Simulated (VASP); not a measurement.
# SiC (P6_3mc) in VASP: a series of runs

Runs on SiC. Level: LDA. Tasks: single point.

Everything below comes from runs of VASP 6.6.1. Logs are shortened: lines on timing, memory, paths and dates and some standing lists are left out, and cuts for length are marked.

## (1) The cell of the first run

Symmetry: P6_3mc, No. 186, hexagonal system. Conventional cell: a = 3.056 Å, b = 3.056 Å, c = 4.991 Å, α = 90.00°, β = 90.00°, γ = 120.00°. Within 2.5 Å of Si (site symmetry 3m) lie 4 C at 1.87 to 1.88 Å. Within 2.5 Å of C (site symmetry 3m) lie 4 Si at 1.87 to 1.88 Å.

## (2) Single point, LDA (z stretched by -0.5 %, x and y held)

Input file INCAR:

```
SYSTEM = SiC
ALGO = Normal
EDIFF = 1E-6
ENCUT = 600
GGA = CA
GGA_COMPAT = .FALSE.
ISIF = 2
ISMEAR = 0
LASPH = .TRUE.
LCHARG = .FALSE.
LREAL = .FALSE.
LWAVE = .FALSE.
NBANDS = 16
NELM = 120
PREC = Accurate
SIGMA = 0.01
```

Input file KPOINTS:

```
k-points
0
G
  8 8 4
  0 0 0
```

Input file POSCAR:

```
SiC
1.0
    3.0563617626      0.0000000000      0.0000000000
   -1.5281808813      2.6468869296      0.0000000000
    0.0000000000      0.0000000000      4.9908338809
Si C
2 2
Direct
    0.3333333333      0.6666666667      0.0043011310
    0.6666666667      0.3333333333      0.5043011310
    0.3333333333      0.6666666667      0.3806988690
    0.6666666667      0.3333333333      0.8806988690
```

Potentials or basis: VASP PAW LDA potentials, release 64 (Si, C).

The run is started by

```bash
> cat potpaw_LDA.64/Si/POTCAR potpaw_LDA.64/C/POTCAR > POTCAR
> mpirun -np 1 vasp_std > vasp.out
```

OUTCAR:

```text
SYSTEM = SiC
   EDIFF = 1E-6
   ENCUT = 600
   GGA = CA
   ISIF = 2
   ISMEAR = 0
   LASPH = .TRUE.
   LREAL = .FALSE.
   NELM = 120
   PREC = Accurate

 ion  position               nearest neighbor table
   1  0.333  0.667  0.004-   4 1.87   4 1.87   4 1.87   3 1.88   2 3.06   2 3.06   2 3.06   2 3.06
                             2 3.06   2 3.06
   2  0.667  0.333  0.504-   3 1.87   3 1.87   3 1.87   4 1.88   1 3.06   1 3.06   1 3.06   1 3.06
                             1 3.06   1 3.06
   3  0.333  0.667  0.381-   2 1.87   2 1.87   2 1.87   1 1.88
   4  0.667  0.333  0.881-   1 1.87   1 1.87   1 1.87   2 1.88

  LATTYP: Found a hexagonal cell.
 ALAT       =     3.0563617626
 C/A-ratio  =     1.6329329669

  Lattice vectors:

 A1 = (   3.0563617626,   0.0000000000,   0.0000000000)
 A2 = (  -1.5281808813,   2.6468869296,   0.0000000000)
 A3 = (   0.0000000000,   0.0000000000,   4.9908338809)

Analysis of symmetry for initial positions (statically):
=====================================================================
 Subroutine PRICEL returns:
 Original cell was already a primitive cell.

 Routine SETGRP: Setting up the symmetry group for a
 hexagonal supercell.

 Subroutine GETGRP returns: Found 12 space group operations
 (whereof  6 operations were pure point group operations)
 out of a pool of 24 trial point group operations.

The static configuration has the point symmetry C_3v.
 The point group associated with its full space group is C_6v.

Analysis of symmetry for dynamics (positions and initial velocities):
=====================================================================
 Subroutine PRICEL returns:
 Original cell was already a primitive cell.

 Routine SETGRP: Setting up the symmetry group for a
 hexagonal supercell.

 Subroutine GETGRP returns: Found 12 space group operations
 (whereof  6 operations were pure point group operations)
 out of a pool of 24 trial point group operations.

The dynamic configuration has the point symmetry C_3v.
 The point group associated with its full space group is C_6v.

 Subroutine INISYM returns: Found 12 space group operations
 (whereof  6 operations are pure point group operations),
 and found     1 'primitive' translations

----------------------------------------------------------------------------------------

                                     Primitive cell

  volume of cell :      40.3751

  direct lattice vectors                    reciprocal lattice vectors
     3.056361763  0.000000000  0.000000000     0.327186399  0.188901156  0.000000000
    -1.528180881  2.646886930  0.000000000     0.000000000  0.377802311  0.000000000
     0.000000000  0.000000000  4.990833881     0.000000000  0.000000000  0.200367318

  length of vectors
     3.056361763  3.056361763  4.990833881     0.377802311  0.377802311  0.200367318

  position of ions in fractional coordinates (direct lattice)
     0.333333333  0.666666667  0.004301131
     0.666666667  0.333333333  0.504301131
     0.333333333  0.666666667  0.380698869
     0.666666667  0.333333333  0.880698869

  ion indices of the primitive-cell ions
   primitive index   ion index
                 1           1
                 2           2
                 3           3
                 4           4

----------------------------------------------------------------------------------------

 KPOINTS: k-points

Automatic generation of k-mesh.
 Grid dimensions read from file:
 generate k-points for:    8    8    4

 Generating k-lattice:

  Cartesian coordinates                     Fractional coordinates (reciprocal lattice)
     0.040898300  0.023612644  0.000000000     0.125000000  0.000000000  0.000000000
     0.000000000  0.047225289  0.000000000     0.000000000  0.125000000  0.000000000
     0.000000000  0.000000000  0.050091830     0.000000000  0.000000000  0.250000000

  Length of vectors
     0.047225289  0.047225289  0.050091830

  Shift w.r.t. Gamma in fractional coordinates (k-lattice)
     0.000000000  0.000000000  0.000000000

 Subroutine IBZKPT returns following result:
 ===========================================

 Found     30 irreducible k-points:

 Following reciprocal coordinates:
            Coordinates               Weight
  0.000000  0.000000  0.000000      1.000000
  0.125000 -0.000000  0.000000      6.000000
  0.250000 -0.000000  0.000000      6.000000
  0.375000 -0.000000  0.000000      6.000000
  0.500000 -0.000000  0.000000      3.000000
  0.125000  0.125000  0.000000      6.000000
[... 16 lines left out ...]
  0.250000 -0.000000  0.500000      6.000000
  0.375000 -0.000000  0.500000      6.000000
 [... further k-points ...]
   k-points           NKPTS =     30   k-points in BZ     NKDIM =     30   number of bands    NBANDS=     16
   number of dos      NEDOS =    301   number of ions     NIONS =      4
   total plane-waves  NPLWV =  23040
   dimension x,y,z NGX =    24 NGY =   24 NGZ =   40
   dimension x,y,z NGXF=    48 NGYF=   48 NGZF=   80
   ions per type =               2   2
   NGX,Y,Z   is equivalent  to a cutoff of  13.05, 13.05, 13.32 a.u.
   NGXF,Y,Z  is equivalent  to a cutoff of  26.11, 26.11, 26.65 a.u.
 SYSTEM =  SiC
   PREC   = accura    normal or accurate (medium, high low for compatibility)
   ISTART =      0    job   : 0-new  1-cont  2-samecut
   ICHARG =      2    charge: 1-file 2-atom 10-const
   ISPIN  =      1    spin polarized calculation?
   LNONCOLLINEAR =      F non collinear calculations
   LSORBIT =      F    spin-orbit coupling
   LASPH  =      T    aspherical Exc in radial PAW
   ENCUT  =  600.0 eV  44.10 Ry    6.64 a.u.   6.10  6.10  9.97*2*pi/ulx,y,z
   NELM   =    120;   NELMIN=  2; NELMDL= -5     # of ELM steps
   EDIFF  = 0.1E-05   stopping-criterion for ELM
   LREAL  =      F    real-space projection
   EDIFFG = 0.1E-04   stopping-criterion for IOM
   NSW    =      0    number of steps for IOM
   IBRION =     -1    ionic relax: 0-MD 1-quasi-New 2-CG
   NFREE  =      0    steps in history (QN), initial steepest desc. (CG)
   ISIF   =      2    stress and relaxation
   ISYM   =      2    0-nonsym 1-usesym 2-fastsym
   POTIM  = 0.5000    time-step for ionic-motion
   TEBEG  =    0.0;   TEEND  =   0.0 temperature during run
   PSTRESS=    0.0 pullay stress
   NELECT =      16.0000    total number of electrons
   NUPDOWN=      -1.0000    fix difference up-down
   EMIN   =  10.00;   EMAX   =-10.00  energy-range for DOS
   EFERMI =   0.00;   METHOD = LEGACY
   ISMEAR =     0;   SIGMA  =   0.01  broadening in eV -4-tet -1-fermi 0-gaus
   EFERMI_NEDOS =   21; number of points for ismear=-14 and -15
   IALGO  =     38    algorithm
   IMIX   =      4    mixing-type and parameters
     AMIX     =   0.40;   BMIX     =  1.00
     AMIX_MAG =   1.60;   BMIX_MAG =  1.00
  volume/ion in A,a.u.               =      10.09        68.12
  Fermi-wavevector in a.u.,A,eV,Ry     =   1.202478  2.272354 19.673383  1.445953
  Thomas-Fermi vector in A             =   2.338258
   LORBIT       =      0    0 simple, 1 ext, 2 COOP (PROOUT), +10 PAW based schemes
   GGA     = CA    functional components
   LHFCALC =     F    Hartree Fock is set to
   AEXX    =    0.0000 exact exchange contribution
   IVDW    =     0    specifies the selected vdW correction
   LEPSILON=     F    determine dielectric tensor
   LRPA    =     F    only Hartree local field effects (RPA)
 non-spin polarized calculation
 Gauss-broadening in eV      SIGMA  =   0.01
  energy-cutoff  :      600.00
  volume of cell :       40.38
 maximum number of plane-waves:      1364
   NGX = 13   NGY = 13   NGZ = 19

 number of electron      15.9999998 magnetization

 Free energy of the ion-electron system (eV)
  ---------------------------------------------------
  ext. energy  EPLUGINS =         0.00000000
  ---------------------------------------------------
  free energy    TOTEN  =       -33.27710497 eV

  energy without entropy =      -33.27710497  energy(sigma->0) =      -33.27710497

 E-fermi :   8.5279     XC(G=0): -11.6537

 val. band max:        8.4792368499   @ k =   0.0000   0.0000   0.0000
 cond. band min:      10.8884672267   @ k =   0.3750   0.2500   0.0000
 fundamental gap:      2.4092303768
 Fermi energy:         8.5279160190

 k-point     1 :       0.0000    0.0000    0.0000
  band No.  band energies     occupation
      1      -7.1809      2.00000
      2      -3.4336      2.00000
      3      -0.3469      2.00000
      4       7.1287      2.00000
      5       7.1287      2.00000
      6       8.4155      2.00000
[... 8 lines left out ...]
     15      17.4920      0.00000
     16      19.8769      0.00000

 k-point     2 :       0.1250   -0.0000    0.0000
  band No.  band energies     occupation
      1      -6.9053      2.00000
      2      -3.1992      2.00000
      3      -0.0921      2.00000
      4       5.7397      2.00000
      5       6.6853      2.00000
      6       7.5397      2.00000
[... 8 lines left out ...]
     15      18.1012      0.00000
     16      18.3579      0.00000

 k-point     3 :       0.2500   -0.0000    0.0000
  band No.  band energies     occupation
      1      -6.0952      2.00000
      2      -2.5504      2.00000
      3       0.6127      2.00000
      4       3.2784      2.00000
      5       5.5601      2.00000
      6       5.8974      2.00000
[... 8 lines left out ...]
     15      18.6164      0.00000
     16      19.2930      0.00000

 k-point     4 :       0.3750   -0.0000    0.0000
  band No.  band energies     occupation
      1      -4.8329      2.00000
      2      -1.8856      2.00000
      3       0.7915      2.00000
      4       2.1795      2.00000
      5       3.4847      2.00000
      6       5.3010      2.00000
[... 8 lines left out ...]
     15      19.8271      0.00000
     16      20.6393      0.00000
[... 324 lines left out ...]
 k-point    22 :       0.1250   -0.0000    0.5000
  band No.  band energies     occupation
      1      -5.6795      2.00000
      2      -5.6795      2.00000
      3       4.1464      2.00000
      4       4.1464      2.00000
      5       6.6637      2.00000
      6       6.6637      2.00000
[... 8 lines left out ...]
     15      18.1930      0.00000
     16      18.1930      0.00000

 k-point    23 :       0.2500   -0.0000    0.5000
  band No.  band energies     occupation
      1      -4.8974      2.00000
      2      -4.8974      2.00000
      3       3.4379      2.00000
      4       3.4379      2.00000
      5       5.5158      2.00000
      6       5.5158      2.00000
[... 8 lines left out ...]
     15      18.9286      0.00000
     16      18.9286      0.00000

 k-point    24 :       0.3750   -0.0000    0.5000
  band No.  band energies     occupation
      1      -3.7148      2.00000
      2      -3.7148      2.00000
      3       1.3589      2.00000
      4       1.3589      2.00000
      5       5.8806      2.00000
      6       5.8806      2.00000
[... 8 lines left out ...]
     15      20.1599      0.00000
     16      20.1599      0.00000

 [... further k-points ...]

------------------------ aborting loop because EDIFF is reached ----------------------------------------

  FORCE on cell =-STRESS in cart. coord.  units (eV):
  Direction    XX          YY          ZZ          XY          YZ          ZX
  --------------------------------------------------------------------------------------
  -------------------------------------------------------------------------------------
  Total        0.1387296      0.1387296      0.7764436      0.0000000      0.0000000      0.0000000
  in kB        5.5051152      5.5051152     30.8111004      0.0000000      0.0000000      0.0000000
  external PRESSURE =      13.9404436 kB  Pullay stress =       0.0000000 kB

 VOLUME and BASIS-vectors are now :
 -----------------------------------------------------------------------------
  energy-cutoff  :      600.00
  volume of cell :       40.38
      direct lattice vectors                 reciprocal lattice vectors
     3.056361763  0.000000000  0.000000000     0.327186399  0.188901156  0.000000000
    -1.528180881  2.646886930  0.000000000     0.000000000  0.377802311  0.000000000
     0.000000000  0.000000000  4.990833881     0.000000000  0.000000000  0.200367318

 POSITION                                       TOTAL-FORCE (eV/Angst)
 -----------------------------------------------------------------------------------
     -0.00000      1.76459      0.02147         0.000000     -0.000000     -0.000183
      1.52818      0.88230      2.51688        -0.000000      0.000000     -0.000183
     -0.00000      1.76459      1.90000         0.000000      0.000000      0.000183
      1.52818      0.88230      4.39542        -0.000000     -0.000000      0.000183
 -----------------------------------------------------------------------------------
    total drift:                               -0.000000      0.000000     -0.000129

  FREE ENERGIE OF THE ION-ELECTRON SYSTEM (eV)
  ---------------------------------------------------
  free  energy   TOTEN  =       -33.2771049747 eV

  energy  without entropy=      -33.2771049747  energy(sigma->0) =      -33.27710497
```

It took 22 s on 1 thread of Intel Xeon 8481C, shared host; peak memory 0.15 GiB.

Results:

```yaml
Free_energy: -33.2771 eV
Pressure: 1.4 GPa
Band_gap_on_the_k_mesh: 2.41 eV (least direct gap 3.88 eV)
```

Caveat: the cell differs from its parent crystal (z stretched by -0.5 %, x and y held).

(Continued in part 2 of 2.)
